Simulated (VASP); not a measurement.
# Si2Ni in VASP: a series of runs

The runs below take Si2Ni through relaxation of the atoms, single point, with PBE.

All numbers are computed with VASP 6.6.1; they aren't measurements. Logs are shortened: lines on timing, memory, paths and dates and some standing lists are left out, and cuts for length are marked.

## (1) The cell of the first run

The cell holds a slab with vacuum, 12 atoms: a = 3.851 Å, b = 3.851 Å, c = 26.006 Å, α = 90.00°, β = 90.00°, γ = 120.00°.

## (2) Relaxation of the atoms, PBE

Input file INCAR:

```
PREC = Accurate ; ENCUT = 520
EDIFF = 1E-7 ; ISMEAR = 0
SIGMA = 0.1 ; LREAL = False
LASPH = True ; NELM = 120
ALGO = Normal ; ISIF = 2
LWAVE = False ; LCHARG = False
LDIPOL = True ; IDIPOL = 3
DIPOL = 0.5 0.5 0.500 ; GGA = PE
IBRION = 2 ; NSW = 80
EDIFFG = -0.02 ; GGA_COMPAT = False
NELMIN = 4 ; NELMDL = -8
```

Input file KPOINTS:

```
regular mesh
0
Gamma
  9 9 1
```

Input file POSCAR:

```
Si2Ni
1.0
    3.8514612489      0.0000000000      0.0000000000
   -1.9257306244      3.3354632832      0.0000000000
    0.0000000000      0.0000000000     26.0064672945
Si Ni
8 4
Direct
    0.0000000000      0.0000000000      0.2883898038
    0.3333333333      0.6666666667      0.3488498598
    0.6666666667      0.3333333333      0.4093099159
    0.0000000000      0.0000000000      0.4697699720
    0.3333333333      0.6666666667      0.5302300280
    0.6666666667      0.3333333333      0.5906900841
    0.0000000000      0.0000000000      0.6511501402
    0.3333333333      0.6666666667      0.7116101962
    0.6666666667      0.3333333333      0.3186198318
    0.3333333333      0.6666666667      0.4395399439
    0.0000000000      0.0000000000      0.5604600561
    0.6666666667      0.3333333333      0.6813801682
```

Potentials or basis: VASP PAW PBE potentials, release 64 (Si, Ni).

Started as:

```console
$ cat potpaw_PBE.64/Si/POTCAR potpaw_PBE.64/Ni/POTCAR > POTCAR
$ mpirun -np 1 vasp_std > vasp.out
```

OUTCAR:

```text
PREC = Accurate
   ENCUT = 520
   EDIFF = 1E-7
   ISMEAR = 0
   LREAL = False
   LASPH = True
   NELM = 120
   ISIF = 2
   GGA = PE
   IBRION = 2
   NSW = 80
   EDIFFG = -0.02
   NELMIN = 4
   NELMDL = -8

 ion  position               nearest neighbor table
   1  0.000  0.000  0.288-   9 2.36   9 2.36   9 2.36   2 2.72   2 2.72   2 2.72
   2  0.333  0.667  0.349-   9 2.36   9 2.36  10 2.36   9 2.36   1 2.72   1 2.72   1 2.72   3 2.72
                             3 2.72   3 2.72
   3  0.667  0.333  0.409-  10 2.36  10 2.36   9 2.36  10 2.36   2 2.72   4 2.72   2 2.72   4 2.72
                             4 2.72   2 2.72
   4  0.000  0.000  0.470-  11 2.36  10 2.36  10 2.36  10 2.36   5 2.72   5 2.72   5 2.72   3 2.72
                             3 2.72   3 2.72
   5  0.333  0.667  0.530-  10 2.36  11 2.36  11 2.36  11 2.36   4 2.72   4 2.72   4 2.72   6 2.72
                             6 2.72   6 2.72
   6  0.667  0.333  0.591-  11 2.36  11 2.36  11 2.36  12 2.36   5 2.72   7 2.72   5 2.72   7 2.72
                             7 2.72   5 2.72
   7  0.000  0.000  0.651-  12 2.36  12 2.36  12 2.36  11 2.36   8 2.72   8 2.72   8 2.72   6 2.72
                             6 2.72   6 2.72
   8  0.333  0.667  0.712-  12 2.36  12 2.36  12 2.36   7 2.72   7 2.72   7 2.72
   9  0.667  0.333  0.319-   2 2.36   1 2.36   2 2.36   1 2.36   1 2.36   3 2.36   2 2.36
  10  0.333  0.667  0.440-   3 2.36   3 2.36   5 2.36   2 2.36   3 2.36   4 2.36   4 2.36   4 2.36

  11  0.000  0.000  0.560-   6 2.36   6 2.36   6 2.36   4 2.36   7 2.36   5 2.36   5 2.36   5 2.36

  12  0.667  0.333  0.681-   8 2.36   7 2.36   8 2.36   7 2.36   7 2.36   6 2.36   8 2.36

  LATTYP: Found a hexagonal cell.
 ALAT       =     3.8514612489
 C/A-ratio  =     6.7523637430

  Lattice vectors:

 A1 = (   3.8514612489,   0.0000000000,   0.0000000000)
 A2 = (  -1.9257306244,   3.3354632832,   0.0000000000)
 A3 = (   0.0000000000,   0.0000000000,  26.0064672945)

Analysis of symmetry for initial positions (statically):
=====================================================================
 Subroutine PRICEL returns:
 Original cell was already a primitive cell.

 Routine SETGRP: Setting up the symmetry group for a
 hexagonal supercell.

 Subroutine GETGRP returns: Found 12 space group operations
 (whereof  6 operations were pure point group operations)
 out of a pool of 24 trial point group operations.

The static configuration has the point symmetry C_3v.
 The point group associated with its full space group is D_3d.

Analysis of symmetry for dynamics (positions and initial velocities):
=====================================================================
 Subroutine PRICEL returns:
 Original cell was already a primitive cell.

 Routine SETGRP: Setting up the symmetry group for a
 hexagonal supercell.

 Subroutine GETGRP returns: Found 12 space group operations
 (whereof  6 operations were pure point group operations)
 out of a pool of 24 trial point group operations.

The dynamic configuration has the point symmetry C_3v.
 The point group associated with its full space group is D_3d.

 Subroutine INISYM returns: Found 12 space group operations
 (whereof  6 operations are pure point group operations),
 and found     1 'primitive' translations

----------------------------------------------------------------------------------------

                                     Primitive cell

  volume of cell :     334.0897

  direct lattice vectors                    reciprocal lattice vectors
     3.851461249  0.000000000  0.000000000     0.259641714  0.149904213  0.000000000
    -1.925730624  3.335463283  0.000000000     0.000000000  0.299808427  0.000000000
     0.000000000  0.000000000 26.006467294     0.000000000  0.000000000  0.038451974

  length of vectors
     3.851461249  3.851461249 26.006467294     0.299808427  0.299808427  0.038451974

  position of ions in fractional coordinates (direct lattice)
     0.000000000  0.000000000  0.288389804
     0.333333333  0.666666667  0.348849860
[... 77 lines left out ...]
   ICHARG =      2    charge: 1-file 2-atom 10-const
   ISPIN  =      1    spin polarized calculation?
   LNONCOLLINEAR =      F non collinear calculations
   LSORBIT =      F    spin-orbit coupling
   LASPH  =      T    aspherical Exc in radial PAW
   ENCUT  =  520.0 eV  38.22 Ry    6.18 a.u.   7.16  7.16 48.35*2*pi/ulx,y,z
   NELM   =    120;   NELMIN=  4; NELMDL= -8     # of ELM steps
   EDIFF  = 0.1E-06   stopping-criterion for ELM
   LREAL  =      F    real-space projection
   EDIFFG = -.2E-01   stopping-criterion for IOM
   NSW    =     80    number of steps for IOM
   IBRION =      2    ionic relax: 0-MD 1-quasi-New 2-CG
   NFREE  =      1    steps in history (QN), initial steepest desc. (CG)
   ISIF   =      2    stress and relaxation
   ISYM   =      2    0-nonsym 1-usesym 2-fastsym
   POTIM  = 0.5000    time-step for ionic-motion
   TEBEG  =    0.0;   TEEND  =   0.0 temperature during run
   PSTRESS=    0.0 pullay stress
   NELECT =      72.0000    total number of electrons
   NUPDOWN=      -1.0000    fix difference up-down
   EMIN   =  10.00;   EMAX   =-10.00  energy-range for DOS
   EFERMI =   0.00;   METHOD = LEGACY
   ISMEAR =     0;   SIGMA  =   0.10  broadening in eV -4-tet -1-fermi 0-gaus
   EFERMI_NEDOS =   21; number of points for ismear=-14 and -15
   IALGO  =     38    algorithm
   IMIX   =      4    mixing-type and parameters
     AMIX     =   0.40;   BMIX     =  1.00
     AMIX_MAG =   1.60;   BMIX_MAG =  1.00
  volume/ion in A,a.u.               =      27.84       187.88
  Fermi-wavevector in a.u.,A,eV,Ry     =   0.981517  1.854799 13.107530  0.963376
  Thomas-Fermi vector in A             =   2.112530
   LORBIT       =      0    0 simple, 1 ext, 2 COOP (PROOUT), +10 PAW based schemes
   GGA     = PE    functional components
   LHFCALC =     F    Hartree Fock is set to
   AEXX    =    0.0000 exact exchange contribution
   IVDW    =     0    specifies the selected vdW correction
   LEPSILON=     F    determine dielectric tensor
   LRPA    =     F    only Hartree local field effects (RPA)
 conjugate gradient relaxation of ions
 non-spin polarized calculation
 Gauss-broadening in eV      SIGMA  =   0.10
  energy-cutoff  :      520.00
  volume of cell :      334.09
 maximum number of plane-waves:      9069
 NGX is ok and might be reduce to    30

--------------------------------------- Ionic step        1  -------------------------------------------

 number of electron      71.9999974 magnetization

 Free energy of the ion-electron system (eV)
  ---------------------------------------------------
  ext. energy  EPLUGINS =         0.00000000
  ---------------------------------------------------
  free energy    TOTEN  =       -67.77999130 eV

  energy without entropy =      -67.76135425  energy(sigma->0) =      -67.77067278

------------------------ aborting loop because EDIFF is reached ----------------------------------------

  FORCE on cell =-STRESS in cart. coord.  units (eV):
  Direction    XX          YY          ZZ          XY          YZ          ZX
  --------------------------------------------------------------------------------------
  -------------------------------------------------------------------------------------
  Total       -4.0621412     -4.0621412     -2.7847236     -0.0000000      0.0000000      0.0000000
  in kB      -19.4806095    -19.4806095    -13.3545612     -0.0000000      0.0000000      0.0000000
  external PRESSURE =     -17.4385934 kB  Pullay stress =       0.0000000 kB
[... 119 lines left out ...]
  FREE ENERGIE OF THE ION-ELECTRON SYSTEM (eV)
  ---------------------------------------------------
  free  energy   TOTEN  =       -67.8722366778 eV

  energy  without entropy=      -67.8547496918  energy(sigma->0) =      -67.86349318

[... ionic steps 4 to 9 ...]

--------------------------------------- Ionic step       10  -------------------------------------------

 number of electron      71.9999973 magnetization

------------------------ aborting loop because EDIFF is reached ----------------------------------------
[... 41 lines left out ...]
--------------------------------------- Ionic step       11  -------------------------------------------

 number of electron      71.9999980 magnetization

 dipolmoment           0.000000      0.000000      0.000000 electrons x Angstroem

------------------------ aborting loop because EDIFF is reached ----------------------------------------

  FORCE on cell =-STRESS in cart. coord.  units (eV):
  Direction    XX          YY          ZZ          XY          YZ          ZX
  --------------------------------------------------------------------------------------
  -------------------------------------------------------------------------------------
  Total       -2.6619667     -2.6619667     -0.1399021     -0.0000000      0.0000000     -0.0000000
  in kB      -12.7658621    -12.7658621     -0.6709217     -0.0000000      0.0000000     -0.0000000
  external PRESSURE =      -8.7342153 kB  Pullay stress =       0.0000000 kB
[... 33 lines left out ...]
--------------------------------------- Ionic step       12  -------------------------------------------

 number of electron      71.9999978 magnetization

 dipolmoment           0.000000      0.000000     -0.000000 electrons x Angstroem

 Free energy of the ion-electron system (eV)
  ---------------------------------------------------
  ext. energy  EPLUGINS =         0.00000000
  ---------------------------------------------------
  free energy    TOTEN  =       -67.88492834 eV

  energy without entropy =      -67.87043535  energy(sigma->0) =      -67.87768185

 E-fermi :   2.4719     XC(G=0):  -6.2248

 val. band max:        2.4491973117   @ k =   0.3333  -0.0000   0.0000
 cond. band min:       2.4748160339   @ k =   0.2222  -0.0000   0.0000
 fundamental gap:      0.0256187222
 Fermi energy:         2.4718809512

 k-point     1 :       0.0000    0.0000    0.0000
  band No.  band energies     occupation
      1     -10.9096      2.00000
      2     -10.3309      2.00000
      3      -9.4184      2.00000
      4      -8.2296      2.00000
      5      -6.2662      2.00000
      6      -4.6115      2.00000
[... 541 lines left out ...]
     42       5.3294      0.00000
     43       5.3294      0.00000

------------------------ aborting loop because EDIFF is reached ----------------------------------------

 vacuum level on the upper side and lower side of the slab       (xc-potential included)        -0.009        -0.009

  FORCE on cell =-STRESS in cart. coord.  units (eV):
  Direction    XX          YY          ZZ          XY          YZ          ZX
  --------------------------------------------------------------------------------------
  -------------------------------------------------------------------------------------
  Total       -2.6782259     -2.6782259     -0.1579204     -0.0000000     -0.0000000      0.0000000
  in kB      -12.8438354    -12.8438354     -0.7573309     -0.0000000     -0.0000000      0.0000000
  external PRESSURE =      -8.8150006 kB  Pullay stress =       0.0000000 kB
[... 27 lines left out ...]
  FREE ENERGIE OF THE ION-ELECTRON SYSTEM (eV)
  ---------------------------------------------------
  free  energy   TOTEN  =       -67.8849283385 eV

  energy  without entropy=      -67.8704353541  energy(sigma->0) =      -67.87768185

 reached required accuracy - stopping structural energy minimisation

 vacuum level on the upper side and lower side of the slab         7.024         7.024
```

Wall time 27 min (1 thread of AMD EPYC 9R45 (Zen 5), shared host); peak memory 0.52 GiB.

Results:

| Item | Value |
| --- | --- |
| Free energy | -67.8849 eV |
| Energy gained by relaxing | 8.7 meV/atom |
| Ionic steps | 12 |
| Largest force after relaxing | 0.010 eV/Å |
| Band gap on the k mesh | zero (bands 36 and 37 overlap by 1.46 eV) |

Forces in eV/Å, atoms in the order of the input:
```
Si   0.000  0.000  0.006
Si   0.000  0.000  0.002
Si   0.000  0.000 -0.003
Si   0.000  0.000  0.004
Si   0.000  0.000 -0.004
Si   0.000  0.000  0.003
Si   0.000  0.000 -0.002
Si   0.000  0.000 -0.006
Ni   0.000  0.000  0.004
Ni   0.000  0.000  0.010
Ni   0.000  0.000 -0.010
Ni   0.000  0.000 -0.004
```

Step by step:
```csv
step,energy change (eV),largest force (eV/Å),pressure (GPa)
1,0.0000,0.6980,-1.74
2,-0.0673,0.4274,-1.53
3,-0.0922,0.2500,-1.26
4,-0.1000,0.0935,-1.18
5,-0.1010,0.0741,-1.13
6,-0.1020,0.0439,-1.11
7,-0.1029,0.0457,-1.07
8,-0.1030,0.0505,-1.06
9,-0.1039,0.0372,-1.00
10,-0.1045,0.0456,-0.93
11,-0.1049,0.0223,-0.87
12,-0.1049,0.0102,-0.88
```

Final structure:
```xyz
12
Lattice="3.8515 0.0000 0.0000 -1.9257 3.3355 0.0000 0.0000 0.0000 26.0065" Properties=species:S:1:pos:R:3 pbc="T T T"
Si    0.0000    0.0000    7.6128
Si    0.0000    2.2236    9.0429
Si    1.9257    1.1118   10.6366
Si    0.0000    0.0000   12.2280
Si    0.0000    2.2236   13.7785
Si    1.9257    1.1118   15.3699
Si    0.0000    0.0000   16.9635
Si    0.0000    2.2236   18.3937
Ni    1.9257    1.1118    8.3150
Ni    0.0000    2.2236   11.4183
Ni    0.0000    0.0000   14.5881
Ni    1.9257    1.1118   17.6915
```

Spin polarisation is off, so any magnetic state and its effect on volume and gap are missing.

(Part 1 of 2 ends here.)

The gap in the log of VASP goes by the Fermi energy; the results here count the filled bands.